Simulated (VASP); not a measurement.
**TaN: single point with PBEsol**

TaN:

```
CELL_PARAMETERS angstrom
2.93800 0.00000 0.00000
-1.46900 2.54438 0.00000
0.00000 0.00000 2.88300
ATOMIC_POSITIONS crystal
Ta 0.32585 0.65169 0.48877
N 0.00000 0.00000 0.00000
```

This cell differs from its parent crystal: all Ta atoms moved +0.050 Å, as atom 1 towards its neighbour atom 2 (N) at 2.226 Å.

```json
{
 "Program": "VASP 6.6.1",
 "Task": "single point",
 "Functional": "PBEsol",
 "Potentials or basis": "VASP PAW PBE potentials, release 64 (Ta_pv, N)",
 "Cutoff": "520 eV",
 "k mesh": "18 × 18 × 16",
 "Occupations": "gaussian, width 0.15 eV",
 "Spin": "no spin polarisation",
 "Dipole correction": "no",
 "Further INCAR settings": "ALGO = Normal; EDIFF = 1e-07; NBANDS = 15"
}
```

```json
{"Pressure": "-3.7 GPa", "Largest force": "0.681 eV/Å", "Band gap on the k mesh": "zero (bands 8 and 9 overlap by 0.32 eV)"}
```

Forces on the atoms (eV/Å):
```
Ta   0.000  0.508  0.453
N    0.000 -0.508 -0.453
```

Stress tensor (GPa, compression positive):
```
-4.32  0.00  0.00
 0.00 -3.14  0.47
 0.00  0.47 -3.51
```

Levels at points of the mesh, in eV from the Fermi level:
| k point | band 6 | band 7 | band 8 | band 9 | band 10 | band 11 |
| --- | --- | --- | --- | --- | --- | --- |
| (0.00, 0.00, 0.00) | -4.53 | -4.20 | -2.83 | 2.20 | 3.47 | 3.76 |
| (0.50, 0.00, 0.00) | -5.11 | -3.61 | -3.00 | 3.00 | 4.08 | 5.08 |
| (0.00, 0.50, 0.00) | -5.28 | -3.47 | -3.11 | 3.05 | 4.05 | 5.30 |
| (0.00, 0.00, 0.50) | -3.93 | -3.51 | -0.08 | -0.07 | 2.50 | 3.02 |
| (0.50, 0.00, 0.50) | -6.22 | -5.70 | -0.24 | 4.15 | 5.39 | 6.10 |
| (0.00, 0.50, 0.50) | -6.05 | -5.58 | -0.46 | 4.21 | 5.40 | 6.12 |

Run time: 5.1 min on 1 thread of Intel(R) Xeon(R) Platinum 8259CL CPU @ 2.50GHz (Skylake/Cascade Lake), with other jobs on the host, peak memory 0.53 GiB.

Caveat: the cell differs from its parent crystal (all Ta atoms moved +0.050 Å, as atom 1 towards its neighbour atom 2 (N) at 2.226 Å); the cell stands under tension; the PAW data sets were made with another functional, which shifts forces and pressure a little; spin-orbit coupling is left out, which moves the levels of the heavy elements.
